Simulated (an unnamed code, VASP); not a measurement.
## One calculation of As, two programs

File INCAR:

```
ALGO = Normal ; EDIFF = 1E-6
EDIFFG = -0.01 ; ENCUT = 600
GGA = PE ; IBRION = 2
ISIF = 3 ; ISMEAR = 0
LASPH = True ; LCHARG = False
LREAL = False ; LWAVE = False
NELM = 60 ; NSW = 100
PREC = Accurate ; SIGMA = 0.1
```

The input KPOINTS:

```
k-points
0
Gamma
  6 6 10
```

The input POSCAR:

```
As
1.0
    7.0034872404      0.0000000000      0.0000000000
   -3.5017436202      6.0651978653      0.0000000000
    0.0000000000      0.0000000000      3.8032592740
As
6
Direct
    0.3325358332      0.0000000000      0.5000000000
    0.0000000000      0.3325358332      0.8333333333
    0.6674641668      0.6674641668      0.1666666667
    0.6674641668      0.0000000000      0.5000000000
    0.0000000000      0.6674641668      0.8333333333
    0.3325358332      0.3325358332      0.1666666667
```

Input for the unnamed code:

```yaml
crystal:
  lattice:
    - [7.0034872404, 0.0, 0.0]
    - [-3.5017436202, 6.0651978653, 0.0]
    - [0.0, 0.0, 3.803259274]
  atoms:
    - { symbol: As, position: [0.3325358332, 0.0, 0.5] }
    - { symbol: As, position: [0.0, 0.3325358332, 0.8333333333] }
    - { symbol: As, position: [0.6674641668, 0.6674641668, 0.1666666667] }
    - { symbol: As, position: [0.6674641668, 0.0, 0.5] }
    - { symbol: As, position: [0.0, 0.6674641668, 0.8333333333] }
    - { symbol: As, position: [0.3325358332, 0.3325358332, 0.1666666667] }
basis:
  ecutwfc: 420
kpoints:
  mp_grid: { grid: [6, 6, 10] }
hamiltonian:
  xc: pbe
scf:
  occupations: { method: gaussian, width: 0.1 }
output:
  forces: true
  stress: true
  eigenvalues: true
relax:
  adjacent_minimum: "off"
  f_tol: 0.01
  max_steps: 80
  cell: { stress_tol: 0.05 }
```

Alike in both runs: task relaxation of cell and atoms; functional PBE; k mesh 6 × 6 × 10; occupations gaussian, width 0.1 eV; no spin polarisation.

```csv
,VASP,unnamed code
version,VASP 6.6.1,unnamed code
potentials or method,"VASP PAW PBE potentials, release 64 (As)","scalar-relativistic, plane waves, PAW"
plane-wave cutoff (eV),600,420
valence electrons in the cell,30,90
```

The unnamed code gave:

| Property | Result |
| --- | --- |
| gap on the k mesh at the Fermi level, each at its own relaxed structure (eV) | none |
| relaxed volume (Å³/atom) | 26.43 |
| relaxed length of the cell vector where the two differ most in proportion (Å) | 3.747 |

What did VASP give for the same quantities?

gap on the k mesh at the Fermi level, each at its own relaxed structure (eV): none; relaxed volume (Å³/atom): 26.42; relaxed length of the cell vector where the two differ most in proportion (Å): 3.737.

A gap of «none» marks a metal or a gap that the smearing closes. VASP's potentials hold 30 valence electrons a cell and the unnamed code's 90, so a difference there can come from the potentials and not from the codes.

How long it took:

- unnamed code: 6.7 min of wall time on 1 thread of an Intel Xeon at 2.5 GHz (Skylake/Cascade Lake), started by `dft run input.yaml --threads 1 --pin off --max-ram 2560MiB --backend cpu --events-out ev --progress --plain --runs-dir out`.

Each run was timed once on a shared host, so it is rough. The unnamed code's time covers its whole relaxation, of 7 steps. The unnamed code was a development build. These times show the scale of the cost.
